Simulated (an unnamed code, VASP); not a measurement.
# La2SbAs3 in VASP and in the unnamed code

Contents of INCAR:

```
SYSTEM = La2SbAs3
  PREC = Accurate
  ENCUT = 520
  EDIFF = 1E-6
  ISMEAR = 0
  SIGMA = 0.1
  LREAL = .False.
  LASPH = .True.
  NELM = 80
  ALGO = Normal
  ISIF = 2
  LWAVE = .False.
  LCHARG = .True.
  GGA = PE
  LELF = .True.
  LVHAR = .True.
  NBANDS = 30
```

Contents of KPOINTS:

```
regular mesh
0
Gamma
  6 6 2
  0 0 0
```

POSCAR

```
La2SbAs3
1.0
    4.5297629200      0.0000000000      0.0000000000
   -2.2648814600      3.9228897600      0.0000000000
    0.0000000000      0.0000000000      9.0724491400
La Sb As
2 1 3
Direct
    0.6666666700      0.3333333300      0.2376510100
    0.6666666700      0.3333333300      0.7623489900
    0.0000000000      0.0000000000      0.0000000000
    0.0000000000      0.0000000000      0.5000000000
    0.3333333300      0.6666666700      0.0000000000
    0.3333333300      0.6666666700      0.5000000000
```

Input for the unnamed code:

```yaml
crystal:
  lattice:
    - [4.52976292, 0.0, 0.0]
    - [-2.26488146, 3.92288976, 0.0]
    - [0.0, 0.0, 9.07244914]
  atoms:
    - { symbol: La, position: [0.66666667, 0.33333333, 0.23765101] }
    - { symbol: La, position: [0.66666667, 0.33333333, 0.76234899] }
    - { symbol: Sb, position: [0.0, 0.0, 0.0] }
    - { symbol: As, position: [0.0, 0.0, 0.5] }
    - { symbol: As, position: [0.33333333, 0.66666667, 0.0] }
    - { symbol: As, position: [0.33333333, 0.66666667, 0.5] }
basis:
  ecutwfc: 420
kpoints:
  mp_grid: { grid: [6, 6, 2] }
hamiltonian:
  xc: pbe
scf:
  occupations: { method: gaussian, width: 0.1 }
  lower_state_search: "off"
output:
  forces: true
  stress: true
  eigenvalues: true
```

Change from the starting cell: species swapped into the Ce2CoSi3 type (P-6m2, No. 187).

Alike in both runs: task single point; functional PBE; k mesh 6 × 6 × 2; occupations gaussian, width 0.1 eV; no spin polarisation.

```csv
,VASP,unnamed code
version,VASP 6.6.1,unnamed code
potentials or method,"VASP PAW PBE potentials, release 64 (La, Sb, As)","scalar-relativistic, plane waves, PAW"
plane-wave cutoff (eV),520,420
valence electrons in the cell,42,82
```

The unnamed code gave:

| Quantity | Value |
| --- | --- |
| gap on the k mesh at the Fermi level (eV) | none |
| pressure (GPa) | 0.9 |
| traceless stress, the component that is largest in VASP (GPa) | -8.17 |
| rms of the force components (eV/Å) | 0.281 |

Q: What did VASP give for the same quantities?

A: gap on the k mesh at the Fermi level (eV): none; pressure (GPa): 1.0; traceless stress, the component that is largest in VASP (GPa): -8.30; rms of the force components (eV/Å): 0.280.

Atom by atom the forces differ by 0.001 eV/Å (rms over components). A gap of «none» marks a metal or a gap that the smearing closes. VASP's potentials hold 42 valence electrons a cell and the unnamed code's 82, so a difference there can come from the potentials and not from the codes.

Neither program's run includes spin-orbit coupling.

Cost of the runs:

|  | VASP | unnamed code |
| --- | --- | --- |
| wall time | not given | 9.9 s |
| run on | 1 core | 1 thread |
| processor | Intel Xeon Platinum 8488C (Sapphire Rapids) | Intel Xeon Platinum 8375C (Ice Lake) |
| launch command | `mpirun -np 1 vasp_std > vasp.out` | `dft run input.yaml --threads 1 --pin off --max-ram 2560MiB --backend cpu --events-out ev --progress --plain --runs-dir out` |

Each run was timed once on a shared host, so it is rough. A time includes anything else that the run computed. The unnamed code was a development build. These times show the scale of the cost.
